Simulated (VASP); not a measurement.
# W2O (P6/mmm) in VASP: notebook

Runs on W2O. Level: PBE. Tasks: single point, relaxation of cell and atoms.

Everything below comes from runs of VASP 6.6.1. Logs are shortened: lines on timing, memory, paths and dates and some standing lists are left out, and cuts for length are marked.

**1. The cell of the first run**

The structure is hexagonal, space group P6/mmm (No. 191). Conventional cell: a = 4.370 Å, b = 4.370 Å, c = 2.690 Å, α = 90.00°, β = 90.00°, γ = 120.00°. W (site symmetry -6m2) has 5 W at 2.52 to 2.69 Å and 6 O at 2.86 Å within 3.3 Å. Within 3.5 Å of O (site symmetry 6/mmm) lie 2 O at 2.69 Å and 12 W at 2.86 Å.

**2. Single point, PBE**

Contents of INCAR:

```
ALGO     = Normal         # electronic algorithm
EDIFF    = 1E-6           # SCF threshold, eV
ENCUT    = 520            # plane-wave cutoff, eV
GGA      = PE             # functional
ISIF     = 2              # what is computed and relaxed
ISMEAR   = 0              # smearing method
LASPH    = T              # aspherical terms in the spheres
LCHARG   = F              # write CHGCAR
LREAL    = F              # projectors in reciprocal space
LWAVE    = F              # write WAVECAR
NBANDS   = 24             # bands
NELM     = 60             # most SCF steps
PREC     = Accurate       # precision mode
SIGMA    = 0.1            # smearing width, eV
```

Contents of KPOINTS:

```
k-points
0
Gamma
  6 6 6
```

Contents of POSCAR:

```
W2O
1.0
    4.3697924818      0.0000000000      0.0000000000
   -2.1848962409      3.7843512985      0.0000000000
    0.0000000000      0.0000000000      2.6896531817
W O
2 1
Direct
    0.3333333333      0.6666666667      0.5000000000
    0.6666666667      0.3333333333      0.5000000000
    0.0000000000      0.0000000000      0.0000000000
```

Potentials or basis: VASP PAW PBE potentials, release 64 (W_sv, O).

Run with:

```console
> cat potpaw_PBE.64/W_sv/POTCAR potpaw_PBE.64/O/POTCAR > POTCAR
> mpirun -np 1 vasp_std > vasp.out
```

OUTCAR:

```text
EDIFF = 1E-6
   ENCUT = 520
   GGA = PE
   ISIF = 2
   ISMEAR = 0
   LASPH = T
   LREAL = F
   NELM = 60
   PREC = Accurate

 ion  position               nearest neighbor table
   1  0.333  0.667  0.500-   2 2.52   2 2.52   2 2.52
   2  0.667  0.333  0.500-   1 2.52   1 2.52   1 2.52
   3  0.000  0.000  0.000-

  LATTYP: Found a hexagonal cell.
 ALAT       =     4.3697924818
 C/A-ratio  =     0.6155105060

  Lattice vectors:

 A1 = (   4.3697924818,   0.0000000000,   0.0000000000)
 A2 = (  -2.1848962409,   3.7843512985,   0.0000000000)
 A3 = (   0.0000000000,   0.0000000000,   2.6896531817)

Analysis of symmetry for initial positions (statically):
=====================================================================
 Subroutine PRICEL returns:
 Original cell was already a primitive cell.

 Routine SETGRP: Setting up the symmetry group for a
 hexagonal supercell.

 Subroutine GETGRP returns: Found 24 space group operations
 (whereof 24 operations were pure point group operations)
 out of a pool of 24 trial point group operations.

The static configuration has the point symmetry D_6h.

Analysis of symmetry for dynamics (positions and initial velocities):
=====================================================================
 Subroutine PRICEL returns:
 Original cell was already a primitive cell.

 Routine SETGRP: Setting up the symmetry group for a
 hexagonal supercell.

 Subroutine GETGRP returns: Found 24 space group operations
 (whereof 24 operations were pure point group operations)
 out of a pool of 24 trial point group operations.

The dynamic configuration has the point symmetry D_6h.

 Subroutine INISYM returns: Found 24 space group operations
 (whereof 24 operations are pure point group operations),
 and found     1 'primitive' translations

----------------------------------------------------------------------------------------

                                     Primitive cell

  volume of cell :      44.4783

  direct lattice vectors                    reciprocal lattice vectors
     4.369792482  0.000000000  0.000000000     0.228843819  0.132123041  0.000000000
    -2.184896241  3.784351298  0.000000000     0.000000000  0.264246081  0.000000000
     0.000000000  0.000000000  2.689653182     0.000000000  0.000000000  0.371795147

  length of vectors
     4.369792482  4.369792482  2.689653182     0.264246081  0.264246081  0.371795147

  position of ions in fractional coordinates (direct lattice)
     0.333333333  0.666666667  0.500000000
     0.666666667  0.333333333  0.500000000
     0.000000000  0.000000000  0.000000000

  ion indices of the primitive-cell ions
   primitive index   ion index
                 1           1
                 2           2
                 3           3

----------------------------------------------------------------------------------------

 KPOINTS: k-points

Automatic generation of k-mesh.
 Grid dimensions read from file:
 generate k-points for:    6    6    6

 Generating k-lattice:

  Cartesian coordinates                     Fractional coordinates (reciprocal lattice)
     0.038140637  0.022020507  0.000000000     0.166666667  0.000000000  0.000000000
     0.000000000  0.044041014  0.000000000     0.000000000  0.166666667  0.000000000
     0.000000000  0.000000000  0.061965858     0.000000000  0.000000000  0.166666667

  Length of vectors
     0.044041014  0.044041014  0.061965858

  Shift w.r.t. Gamma in fractional coordinates (k-lattice)
     0.000000000  0.000000000  0.000000000

 Subroutine IBZKPT returns following result:
 ===========================================

 Found     28 irreducible k-points:

 Following reciprocal coordinates:
            Coordinates               Weight
  0.000000  0.000000  0.000000      1.000000
  0.166667  0.000000  0.000000      6.000000
  0.333333  0.000000  0.000000      6.000000
  0.500000  0.000000  0.000000      3.000000
  0.166667  0.166667  0.000000      6.000000
  0.333333  0.166667  0.000000     12.000000
[... 16 lines left out ...]
  0.166667  0.000000  0.500000      6.000000
  0.333333  0.000000  0.500000      6.000000
 [... further k-points ...]
   k-points           NKPTS =     28   k-points in BZ     NKDIM =     28   number of bands    NBANDS=     24
   number of dos      NEDOS =    301   number of ions     NIONS =      3
   total plane-waves  NPLWV =  20480
   dimension x,y,z NGX =    32 NGY =   32 NGZ =   20
   dimension x,y,z NGXF=    64 NGYF=   64 NGZF=   40
   ions per type =               2   1
   NGX,Y,Z   is equivalent  to a cutoff of  12.17, 12.17, 12.36 a.u.
   NGXF,Y,Z  is equivalent  to a cutoff of  24.35, 24.35, 24.72 a.u.
 SYSTEM =  unknown system
   PREC   = accura    normal or accurate (medium, high low for compatibility)
   ISTART =      0    job   : 0-new  1-cont  2-samecut
   ICHARG =      2    charge: 1-file 2-atom 10-const
   ISPIN  =      1    spin polarized calculation?
   LNONCOLLINEAR =      F non collinear calculations
   LSORBIT =      F    spin-orbit coupling
   LASPH  =      T    aspherical Exc in radial PAW
   ENCUT  =  520.0 eV  38.22 Ry    6.18 a.u.   8.12  8.12  5.00*2*pi/ulx,y,z
   NELM   =     60;   NELMIN=  2; NELMDL= -5     # of ELM steps
   EDIFF  = 0.1E-05   stopping-criterion for ELM
   LREAL  =      F    real-space projection
   EDIFFG = 0.1E-04   stopping-criterion for IOM
   NSW    =      0    number of steps for IOM
   IBRION =     -1    ionic relax: 0-MD 1-quasi-New 2-CG
   NFREE  =      0    steps in history (QN), initial steepest desc. (CG)
   ISIF   =      2    stress and relaxation
   ISYM   =      2    0-nonsym 1-usesym 2-fastsym
   POTIM  = 0.5000    time-step for ionic-motion
   TEBEG  =    0.0;   TEEND  =   0.0 temperature during run
   PSTRESS=    0.0 pullay stress
   NELECT =      34.0000    total number of electrons
   NUPDOWN=      -1.0000    fix difference up-down
   EMIN   =  10.00;   EMAX   =-10.00  energy-range for DOS
   EFERMI =   0.00;   METHOD = LEGACY
   ISMEAR =     0;   SIGMA  =   0.10  broadening in eV -4-tet -1-fermi 0-gaus
   EFERMI_NEDOS =   21; number of points for ismear=-14 and -15
   IALGO  =     38    algorithm
   IMIX   =      4    mixing-type and parameters
     AMIX     =   0.40;   BMIX     =  1.00
     AMIX_MAG =   1.60;   BMIX_MAG =  1.00
  volume/ion in A,a.u.               =      14.83       100.05
  Fermi-wavevector in a.u.,A,eV,Ry     =   1.496873  2.828680 30.485605  2.240629
  Thomas-Fermi vector in A             =   2.608834
   LORBIT       =      0    0 simple, 1 ext, 2 COOP (PROOUT), +10 PAW based schemes
   GGA     = PE    functional components
   LHFCALC =     F    Hartree Fock is set to
   AEXX    =    0.0000 exact exchange contribution
   IVDW    =     0    specifies the selected vdW correction
   LEPSILON=     F    determine dielectric tensor
   LRPA    =     F    only Hartree local field effects (RPA)
 non-spin polarized calculation
 Gauss-broadening in eV      SIGMA  =   0.10
  energy-cutoff  :      520.00
  volume of cell :       44.48
 maximum number of plane-waves:      1234
   NGX = 17   NGY = 17   NGZ = 11

 number of electron      34.0000001 magnetization

 Free energy of the ion-electron system (eV)
  ---------------------------------------------------
  ext. energy  EPLUGINS =         0.00000000
  ---------------------------------------------------
  free energy    TOTEN  =       -27.19357216 eV

  energy without entropy =      -27.17884665  energy(sigma->0) =      -27.18620941

 E-fermi :   7.9263     XC(G=0): -12.5076

 val. band max:        7.9085449403   @ k =   0.0000   0.0000   0.3333
 cond. band min:       7.9323349177   @ k =   0.1667   0.1667   0.3333
 fundamental gap:      0.0237899774
 Fermi energy:         7.9263355053

 k-point     1 :       0.0000    0.0000    0.0000
  band No.  band energies     occupation
      1     -65.8827      2.00000
      2     -65.6467      2.00000
      3     -30.5926      2.00000
      4     -30.5926      2.00000
      5     -29.7028      2.00000
      6     -29.4371      2.00000
[... 16 lines left out ...]
     23      12.3334      0.00000
     24      14.8670      0.00000

 k-point     2 :       0.1667    0.0000    0.0000
  band No.  band energies     occupation
      1     -65.8689      2.00000
      2     -65.6608      2.00000
      3     -30.6184      2.00000
      4     -30.5369      2.00000
      5     -29.6873      2.00000
      6     -29.4667      2.00000
[... 16 lines left out ...]
     23      12.4775      0.00000
     24      14.6586      0.00000

 k-point     3 :       0.3333    0.0000    0.0000
  band No.  band energies     occupation
      1     -65.8334      2.00000
      2     -65.6971      2.00000
      3     -30.6666      2.00000
      4     -30.4016      2.00000
      5     -29.6473      2.00000
      6     -29.6108      2.00000
[... 16 lines left out ...]
     23      12.7452      0.00000
     24      14.2884      0.00000

 k-point     4 :       0.5000    0.0000    0.0000
  band No.  band energies     occupation
      1     -65.8047      2.00000
      2     -65.7261      2.00000
      3     -30.6892      2.00000
      4     -30.3115      2.00000
      5     -29.7052      2.00000
      6     -29.6151      2.00000
[... 16 lines left out ...]
     23      12.8715      0.00000
     24      14.0672      0.00000

 k-point     5 :       0.1667    0.1667    0.0000
  band No.  band energies     occupation
      1     -65.8438      2.00000
      2     -65.6865      2.00000
      3     -30.6646      2.00000
      4     -30.4244      2.00000
      5     -29.6591      2.00000
      6     -29.5859      2.00000
[... 16 lines left out ...]
     23      12.7228      0.00000
     24      14.2100      0.00000

 k-point     6 :       0.3333    0.1667    0.0000
  band No.  band energies     occupation
      1     -65.8048      2.00000
      2     -65.7261      2.00000
      3     -30.7114      2.00000
      4     -30.2544      2.00000
      5     -29.7627      2.00000
      6     -29.6151      2.00000
[... 16 lines left out ...]
     23      12.9657      0.00000
     24      13.7165      0.00000
[... 379 lines left out ...]
 k-point    21 :       0.3333    0.3333    0.3333
  band No.  band energies     occupation
      1     -65.7098      2.00000
      2     -65.7098      2.00000
      3     -30.6362      2.00000
      4     -30.3505      2.00000
      5     -30.3505      2.00000
      6     -29.9220      2.00000
[... 16 lines left out ...]
     23      12.0418      0.00000
     24      14.2460      0.00000

 k-point    22 :       0.0000    0.0000    0.5000
  band No.  band energies     occupation
      1     -65.8064      2.00000
      2     -65.5742      2.00000
      3     -30.7737      2.00000
      4     -30.4617      2.00000
      5     -30.4617      2.00000
      6     -30.4114      2.00000
[... 16 lines left out ...]
     23      15.2700      0.00000
     24      17.1117      0.00000

 k-point    23 :       0.1667    0.0000    0.5000
  band No.  band energies     occupation
      1     -65.7929      2.00000
      2     -65.5881      2.00000
      3     -30.7526      2.00000
      4     -30.4860      2.00000
      5     -30.4332      2.00000
      6     -30.4066      2.00000
[... 16 lines left out ...]
     23      15.0520      0.00000
     24      17.1287      0.00000

 k-point    24 :       0.3333    0.0000    0.5000
  band No.  band energies     occupation
      1     -65.7579      2.00000
      2     -65.6238      2.00000
      3     -30.6979      2.00000
      4     -30.5315      2.00000
      5     -30.4889      2.00000
      6     -30.2727      2.00000
[... 16 lines left out ...]
     23      14.3528      0.00000
     24      16.5191      0.00000

 [... further k-points ...]

------------------------ aborting loop because EDIFF is reached ----------------------------------------

  FORCE on cell =-STRESS in cart. coord.  units (eV):
  Direction    XX          YY          ZZ          XY          YZ          ZX
  --------------------------------------------------------------------------------------
  -------------------------------------------------------------------------------------
  Total        0.2027695      0.2027695      0.0743341      0.0000000      0.0000000     -0.0000000
  in kB        7.3040658      7.3040658      2.6776282      0.0000000      0.0000000     -0.0000000
  external PRESSURE =       5.7619200 kB  Pullay stress =       0.0000000 kB

 VOLUME and BASIS-vectors are now :
 -----------------------------------------------------------------------------
  energy-cutoff  :      520.00
  volume of cell :       44.48
      direct lattice vectors                 reciprocal lattice vectors
     4.369792482  0.000000000  0.000000000     0.228843819  0.132123041  0.000000000
    -2.184896241  3.784351298  0.000000000     0.000000000  0.264246081  0.000000000
     0.000000000  0.000000000  2.689653182     0.000000000  0.000000000  0.371795147

 POSITION                                       TOTAL-FORCE (eV/Angst)
 -----------------------------------------------------------------------------------
     -0.00000      2.52290      1.34483         0.000000      0.000000      0.000000
      2.18490      1.26145      1.34483        -0.000000      0.000000     -0.000000
      0.00000      0.00000      0.00000        -0.000000      0.000000     -0.000000
 -----------------------------------------------------------------------------------
    total drift:                               -0.000000      0.000000      0.000000

  FREE ENERGIE OF THE ION-ELECTRON SYSTEM (eV)
  ---------------------------------------------------
  free  energy   TOTEN  =       -27.1935721649 eV

  energy  without entropy=      -27.1788466534  energy(sigma->0) =      -27.18620941
```

Run time: 14 s. Hardware: 1 thread of Intel Xeon 6975P-C (Granite Rapids), shared host; peak memory 0.16 GiB.

Results:

```
Free energy            : -27.1936 eV
Pressure               : 0.6 GPa
Band gap on the k mesh : zero (bands 17 and 18 overlap by 1.12 eV)
```

Levels at points of the mesh, in eV from the Fermi level:
| k point | band 15 | band 16 | band 17 | band 18 | band 19 | band 20 |
| --- | --- | --- | --- | --- | --- | --- |
| (0.00, 0.00, 0.00) | -0.68 | -0.66 | -0.66 | 1.60 | 1.60 | 2.17 |
| (0.50, 0.00, 0.00) | -1.73 | -0.94 | 0.09 | 1.26 | 1.47 | 2.46 |
| (0.00, 0.00, 0.50) | -0.16 | 0.40 | 0.40 | 0.51 | 0.51 | 1.80 |
| (0.50, 0.00, 0.50) | -1.64 | -1.45 | -0.54 | 0.44 | 1.44 | 4.10 |

Caveat: the k points lie up to 0.39 Å⁻¹ apart, too coarse for converged energies and pressures of a metal; spin-orbit coupling is left out, which moves the levels of the heavy elements.

(Continued in part 2 of 2.)

The gap in the log of VASP goes by the Fermi energy; the results here count the filled bands.